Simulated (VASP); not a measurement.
# Al15ZnN15 (a cell with a defect) in VASP: settings compared, part 2 of 2

VASP 6.6.1. The steps go on from the part before.

**3. Single point, LDA**

INCAR

```
SYSTEM = Al15ZnN15
PREC = Accurate
ENCUT = 520
EDIFF = 1E-6
ISMEAR = -1
SIGMA = 0.01
LREAL = Auto
LASPH = .True.
NELM = 120
ALGO = Normal
ISIF = 2
LWAVE = .False.
LCHARG = .False.
NBANDS = 87
GGA_COMPAT = .False.
```

KPOINTS

```
Automatic mesh
0
Gamma
  1 1 1
  0.25 0.25 0.25
```

POSCAR

```
Al15ZnN15
1.0
    6.2595139100      0.0000000600      0.0000000000
   -3.1297570100      5.4208980300      0.0000000000
    0.0000000000      0.0000000000     10.0348065900
Al Zn N
15 1 15
Direct
    0.3337959000      0.1672138900      0.2504603900
    0.3532789900      0.1434359300      0.7470573300
    0.1729457300      0.3268380200      1.0020882400
    0.3320077000      0.6768506500      0.2502254800
    0.1579990800      0.8718248300      0.5080518300
    0.3493639100      0.6517477900      0.7513876700
    0.1695986900      0.8274934600      0.9975376000
    0.8224739000      0.1663793300      0.2499541200
    0.6257884300      0.3389623000      0.5063517300
    0.8486700100      0.1494936100      0.7503085700
    0.6717270800      0.3296675700      0.9970239900
    0.8297783900      0.6681615300      0.2531329300
    0.6541024100      0.8440389000      0.4995643100
    0.8444854600      0.6523130200      0.7504998700
    0.6737148500      0.8269673900      1.0012347600
    0.1169076900      0.3821056300      0.4811899800
    0.1652971500      0.3342649700      0.1934072300
    0.3371776400      0.1621129500      0.9362840700
    0.2560318500      0.2366909800      0.5925750400
    0.3334472500      0.7225340700      0.4349597500
    0.1612395700      0.8335424700      0.1858237000
    0.3395043300      0.6597212600      0.9402192600
    0.1762126100      0.8020101200      0.6947652600
    0.7770000100      0.1642775500      0.4347443200
    0.6657418800      0.3359803800      0.1855742000
    0.8411086400      0.1618743800      0.9400154000
    0.6947487400      0.3209080900      0.6940690800
    0.8208130400      0.6785968200      0.4450017500
    0.6659308500      0.8328196200      0.1887697400
    0.8369981700      0.6620929400      0.9383976000
    0.6773090200      0.8190832400      0.6890786300
```

Potentials or basis: VASP PAW LDA potentials, release 64 (Al, Zn, N).

Launch:

```sh
cat potpaw_LDA.64/Al/POTCAR potpaw_LDA.64/Zn/POTCAR potpaw_LDA.64/N/POTCAR > POTCAR
mpirun -np 1 vasp_std > vasp.out
```

OUTCAR:

```text
SYSTEM = Al15ZnN15
   PREC = Accurate
   ENCUT = 520
   EDIFF = 1E-6
   ISMEAR = -1
   LREAL = Auto
   LASPH = .True.
   NELM = 120
   ISIF = 2

 ion  position               nearest neighbor table
   1  0.334  0.167  0.250-  17 1.91  25 1.91  21 1.92   9 3.02   3 3.04   5 3.05   8 3.06   4 3.06
                            12 3.12  11 3.13   7 3.14  12 3.14   4 3.20   8 3.20
   2  0.353  0.143  0.747-  19 1.86  18 1.91  23 1.92  27 1.93   5 2.84   9 2.86   7 3.05  11 3.05
                             6 3.07  10 3.08  14 3.13  14 3.13  10 3.18   6 3.19   3 3.23
   3  0.173  0.327  0.002-  18 1.90  26 1.90  22 1.91  17 1.92   1 3.04   6 3.07  10 3.08  11 3.11
                             7 3.12  15 3.13   8 3.13   4 3.13  15 3.13   7 3.14  11 3.15   2 3.23
   4  0.332  0.677  0.250-  20 1.88  21 1.89  29 1.91  17 1.94  16 2.85  13 3.05   7 3.05   1 3.06
[... 769 lines left out ...]
 -----------------------------------------------------------------------------
  energy-cutoff  :      520.00
  volume of cell :      340.50
      direct lattice vectors                 reciprocal lattice vectors
     6.259513910  0.000000060  0.000000000     0.159756813  0.092235641  0.000000000
    -3.129757010  5.420898030  0.000000000    -0.000000002  0.184471279  0.000000000
     0.000000000  0.000000000 10.034806590     0.000000000  0.000000000  0.099653141

 POSITION                                       TOTAL-FORCE (eV/Angst)
 -----------------------------------------------------------------------------------
      1.56606      0.90645      2.51332         0.119216     -0.164845     -0.182739
      1.76244      0.77755      7.49658         0.095738      0.008664     -0.216074
      0.05963      1.77176      0.02096        -0.154062      0.123405     -0.035637
     -0.04017      3.66914      2.51096         0.075833      0.036065      0.077865
     -1.73960      4.72607      5.09820         0.151125     -0.103322      0.121055
      0.14704      3.53306      7.54003        -0.102575      0.050929      0.089912
[... 23 lines left out ...]
      3.16701      3.58914      9.41664         0.148105     -0.065547      0.027325
      1.67609      4.44017      6.91477        -0.004092      0.076328      0.131668
 -----------------------------------------------------------------------------------
    total drift:                                0.005746     -0.000917      0.012091

  FREE ENERGIE OF THE ION-ELECTRON SYSTEM (eV)
  ---------------------------------------------------
  free  energy   TOTEN  =      -241.8126964106 eV

  energy  without entropy=     -241.8126964106  energy(sigma->0) =     -241.81269641
```

OSZICAR:

```text
N       E                     dE             d eps       ncg     rms          rms(c)
DAV:   1     0.786216864331E+03    0.78622E+03   -0.59405E+04  1044   0.143E+03
DAV:   2    -0.161985335350E+03   -0.94820E+03   -0.88701E+03  1228   0.315E+02
DAV:   3    -0.275617708054E+03   -0.11363E+03   -0.11204E+03  1174   0.119E+02
DAV:   4    -0.279547409310E+03   -0.39297E+01   -0.39006E+01  1288   0.242E+01
DAV:   5    -0.279640258702E+03   -0.92849E-01   -0.92665E-01  1304   0.374E+00    0.339E+01
DAV:   6    -0.242129588732E+03    0.37511E+02   -0.16055E+02  1488   0.650E+01    0.136E+01
DAV:   7    -0.242337854273E+03   -0.20827E+00   -0.12878E+01  1488   0.155E+01    0.867E+00
DAV:   8    -0.241926269104E+03    0.41159E+00   -0.20983E+00  1560   0.883E+00    0.302E+00
DAV:   9    -0.241819669965E+03    0.10660E+00   -0.31741E-01  1288   0.223E+00    0.103E+00
DAV:  10    -0.241812869637E+03    0.68003E-02   -0.11798E-01  1272   0.119E+00    0.534E-01
DAV:  11    -0.241812842046E+03    0.27591E-04   -0.11524E-02  1296   0.534E-01    0.289E-01
DAV:  12    -0.241812688516E+03    0.15353E-03   -0.23549E-03  1560   0.294E-01    0.123E-01
DAV:  13    -0.241812703334E+03   -0.14817E-04   -0.48863E-04  1272   0.873E-02    0.255E-02
DAV:  14    -0.241812696571E+03    0.67628E-05   -0.59289E-05  1280   0.361E-02    0.131E-02
DAV:  15    -0.241812696886E+03   -0.31502E-06   -0.21989E-05  1216   0.189E-02    0.772E-03
DAV:  16    -0.241812696411E+03    0.47531E-06   -0.21641E-06   728   0.764E-03
   1 F= -.24181270E+03 E0= -.24181270E+03  d E =-.114365E-10
```

stdout:

```text
POSCAR found type information on POSCAR AlZnN
 POSCAR found :  3 types and      31 ions
 scaLAPACK will be used
 LDA part: xc-table for (Slater(with rela. corr.)+CA(PZ))
 , standard interpolation
 POSCAR, INCAR and KPOINTS ok, starting setup
 FFT: planning ... GRIDC
 FFT: planning ... GRID_SOFT
 FFT: planning ... GRID
 WAVECAR not read
 entering main loop
```

Run time: 6.8 min. Hardware: 1 thread of Intel Xeon 8481C, shared host; peak memory 0.41 GiB.

Results:

| Item | Value |
| --- | --- |
| Free energy | -241.8127 eV |
| Pressure | -6.5 GPa |
| Largest force | 0.490 eV/Å |
| Band gap on the k mesh | 0.99 eV |

Forces in eV/Å, atoms in the order of the input:
```
Al   0.119 -0.165 -0.183
Al   0.096  0.009 -0.216
Al  -0.154  0.123 -0.036
Al   0.076  0.036  0.078
Al   0.151 -0.103  0.121
Al  -0.103  0.051  0.090
Al  -0.123 -0.003 -0.026
Al   0.063 -0.099  0.124
Al   0.205 -0.057  0.210
Al  -0.155  0.053  0.095
Al  -0.048  0.098  0.016
Al   0.094 -0.027 -0.021
Al  -0.255  0.140 -0.063
Al   0.170 -0.107  0.024
Al  -0.132  0.075  0.019
Zn   0.034 -0.005  0.197
N   -0.130  0.077  0.117
N    0.154 -0.106 -0.012
N    0.015  0.012  0.020
N   -0.022 -0.490  0.008
N   -0.066  0.126  0.008
N    0.135 -0.102  0.071
N   -0.148  0.279 -0.146
N    0.357  0.307 -0.017
N   -0.189  0.148 -0.029
N    0.153 -0.196  0.004
N   -0.301 -0.054 -0.145
N    0.005 -0.095 -0.405
N   -0.145  0.062 -0.062
N    0.148 -0.066  0.027
N   -0.004  0.076  0.132
```

Caveat: the k points lie up to 0.58 Å⁻¹ apart.

**4. Single point, PBE**

INCAR

```
ALGO     = Normal         # electronic algorithm
EDIFF    = 1E-6           # SCF threshold, eV
ENCUT    = 520            # plane-wave cutoff, eV
GGA      = PE             # functional
GGA_COMPAT= F            
ISIF     = 2              # what is computed and relaxed
ISMEAR   = -1             # smearing method
LASPH    = T              # aspherical terms in the spheres
LCHARG   = T              # write CHGCAR
LELF     = T              # ELF
LREAL    = Auto         
LVHAR    = T            
LWAVE    = F              # write WAVECAR
NBANDS   = 87             # bands
NELM     = 120            # most SCF steps
PREC     = Accurate       # precision mode
SIGMA    = 0.01           # smearing width, eV
```

KPOINTS is that of step 3.

POSCAR

```
Al15ZnN15
1.0
    6.2595139100      0.0000000600      0.0000000000
   -3.1297570100      5.4208980300      0.0000000000
    0.0000000000      0.0000000000     10.0348065900
Al Zn N
15 1 15
Direct
    0.3337958194      0.1672138039      0.2504604326
    0.3532790064      0.1434360090      0.7470573481
    0.1729458289      0.3268380958      1.0020882724
    0.3320077054      0.6768505808      0.2502254505
    0.1579991020      0.8718247354      0.5080518448
    0.3493638730      0.6517477288      0.7513876757
    0.1695987354      0.8274935195      0.9975376117
    0.8224738693      0.1663792504      0.2499540950
    0.6257884609      0.3389622812      0.5063517622
    0.8486700313      0.1494936715      0.7503085319
    0.6717271122      0.3296675108      0.9970239994
    0.8297784068      0.6681616090      0.2531329306
    0.6541023488      0.8440389278      0.4995642871
    0.8444853839      0.6523129433      0.7504998659
    0.6737149376      0.8269674019      1.0012347433
    0.1169077949      0.3821056920      0.4811899419
    0.1652971715      0.3342649096      0.1934072154
    0.3371776615      0.1621129885      0.9362841143
    0.2560319316      0.2366910386      0.5925750483
    0.3334473520      0.7225341555      0.4349597534
    0.1612396028      0.8335425174      0.1858237110
    0.3395043836      0.6597213155      0.9402192175
    0.1762126834      0.8020101034      0.6947652590
    0.7770000906      0.1642775696      0.4347443033
    0.6657419038      0.3359803025      0.1855741796
    0.8411087197      0.1618744615      0.9400154268
    0.6947487239      0.3209080762      0.6940690822
    0.8208129425      0.6785967805      0.4450017008
    0.6659307645      0.8328195688      0.1887697568
    0.8369981895      0.6620928728      0.9383975581
    0.6773090866      0.8190832838      0.6890786522
```

Potentials or basis: VASP PAW PBE potentials, release 64 (Al, Zn, N).

Launch:

```sh
cat potpaw_PBE.64/Al/POTCAR potpaw_PBE.64/Zn/POTCAR potpaw_PBE.64/N/POTCAR > POTCAR
mpirun -np 1 vasp_std > vasp.out
```

OUTCAR:

```text
EDIFF = 1E-6
   ENCUT = 520
   GGA = PE
   ISIF = 2
   ISMEAR = -1
   LASPH = T
   LREAL = Auto
   NELM = 120
   PREC = Accurate

 ion  position               nearest neighbor table
   1  0.334  0.167  0.250-  17 1.91  25 1.91  21 1.92   9 3.02   3 3.04   5 3.05   8 3.06   4 3.06
                            12 3.12  11 3.13   7 3.14  12 3.14   4 3.20   8 3.20
   2  0.353  0.143  0.747-  19 1.86  18 1.91  23 1.92  27 1.93   5 2.84   9 2.86   7 3.05  11 3.05
                             6 3.07  10 3.08  14 3.13  14 3.13  10 3.18   6 3.19   3 3.23
   3  0.173  0.327  0.002-  18 1.90  26 1.90  22 1.91  17 1.92   1 3.04   6 3.07  10 3.08  11 3.11
                             7 3.12  15 3.13   8 3.13   4 3.13  15 3.13   7 3.14  11 3.15   2 3.23
   4  0.332  0.677  0.250-  20 1.88  21 1.89  29 1.91  17 1.94  16 2.85  13 3.05   7 3.05   1 3.06
                             8 3.07  15 3.11  12 3.12   3 3.13  12 3.14   8 3.19   1 3.20   5 3.27
   5  0.158  0.872  0.508-  20 1.91  23 1.94  28 1.94  19 2.22   2 2.84   9 2.93  16 2.96  14 2.99
                             1 3.05  13 3.07  12 3.13  13 3.20   4 3.27   6 3.31   9 3.33
   6  0.349  0.652  0.751-  23 1.84  31 1.88  22 1.90  13 3.03  15 3.06   2 3.07   3 3.07  14 3.10
                            10 3.12   7 3.13  10 3.14  16 3.14  14 3.16   2 3.19   5 3.31
[... 273 lines left out ...]
      6      -7.8220      2.00000
[... 475 lines left out ...]
     77      12.2950      0.00000
     78      12.4660      0.00000
 [bands above 78 left out]

------------------------ aborting loop because EDIFF is reached ----------------------------------------

  FORCE on cell =-STRESS in cart. coord.  units (eV):
  Direction    XX          YY          ZZ          XY          YZ          ZX
  --------------------------------------------------------------------------------------
  -------------------------------------------------------------------------------------
  Total        0.3025473     -1.2282978      6.3974753     -1.0229902     -4.3200548      7.2157956
  in kB        1.4235837     -5.7795415     30.1022076     -4.8135023    -20.3272667     33.9526713
  external PRESSURE =       8.5820832 kB  Pullay stress =       0.0000000 kB

 VOLUME and BASIS-vectors are now :
 -----------------------------------------------------------------------------
  energy-cutoff  :      520.00
  volume of cell :      340.50
      direct lattice vectors                 reciprocal lattice vectors
     6.259513910  0.000000060  0.000000000     0.159756813  0.092235641  0.000000000
    -3.129757010  5.420898030  0.000000000    -0.000000002  0.184471279  0.000000000
     0.000000000  0.000000000 10.034806590     0.000000000  0.000000000  0.099653141

 POSITION                                       TOTAL-FORCE (eV/Angst)
 -----------------------------------------------------------------------------------
      1.56606      0.90645      2.51332         0.128600     -0.170065     -0.000856
      1.76244      0.77755      7.49658         0.043059      0.040158     -0.123439
      0.05963      1.77176      0.02096        -0.147774      0.120757     -0.063785
     -0.04017      3.66914      2.51096         0.098173      0.029816      0.065518
     -1.73960      4.72607      5.09820         0.141293      0.020694      0.013446
      0.14704      3.53306      7.54003        -0.084623     -0.137202      0.058643
[... 23 lines left out ...]
      3.16701      3.58914      9.41664         0.145461     -0.062986      0.042728
      1.67609      4.44017      6.91477         0.012042      0.067129      0.129566
 -----------------------------------------------------------------------------------
    total drift:                                0.000089      0.002878      0.006743

  FREE ENERGIE OF THE ION-ELECTRON SYSTEM (eV)
  ---------------------------------------------------
  free  energy   TOTEN  =      -218.3879837223 eV

  energy  without entropy=     -218.3879837223  energy(sigma->0) =     -218.38798372
```

It took 7.7 min on 1 thread of Intel Xeon (Emerald Rapids), shared host; peak memory 0.49 GiB.

Results:

```yaml
Free_energy: -218.3880 eV
Pressure: 0.9 GPa
Largest_force: 0.421 eV/Å
Band_gap_on_the_k_mesh: 1.03 eV
```

Forces in eV/Å, atoms in the order of the input:
```
Al   0.129 -0.170 -0.001
Al   0.043  0.040 -0.123
Al  -0.148  0.121 -0.064
Al   0.098  0.030  0.066
Al   0.141  0.021  0.013
Al  -0.085 -0.137  0.059
Al  -0.113 -0.003 -0.048
Al   0.081 -0.112  0.109
Al   0.086 -0.112  0.106
Al   0.013  0.132  0.064
Al  -0.045  0.090 -0.007
Al   0.099 -0.034  0.001
Al  -0.256  0.138 -0.069
Al   0.158 -0.098  0.022
Al  -0.129  0.075  0.008
Zn   0.003  0.020  0.163
N   -0.135  0.080  0.134
N    0.148 -0.102 -0.004
N    0.101 -0.037  0.170
N    0.016 -0.233 -0.038
N   -0.089  0.129  0.008
N    0.128 -0.097  0.092
N   -0.133  0.227 -0.145
N    0.157  0.145 -0.063
N   -0.200  0.168 -0.032
N    0.144 -0.193  0.021
N   -0.252 -0.044 -0.146
N    0.027 -0.109 -0.406
N   -0.144  0.060 -0.061
N    0.145 -0.063  0.043
N    0.012  0.067  0.130
```

Caveat: the k points lie up to 0.58 Å⁻¹ apart.
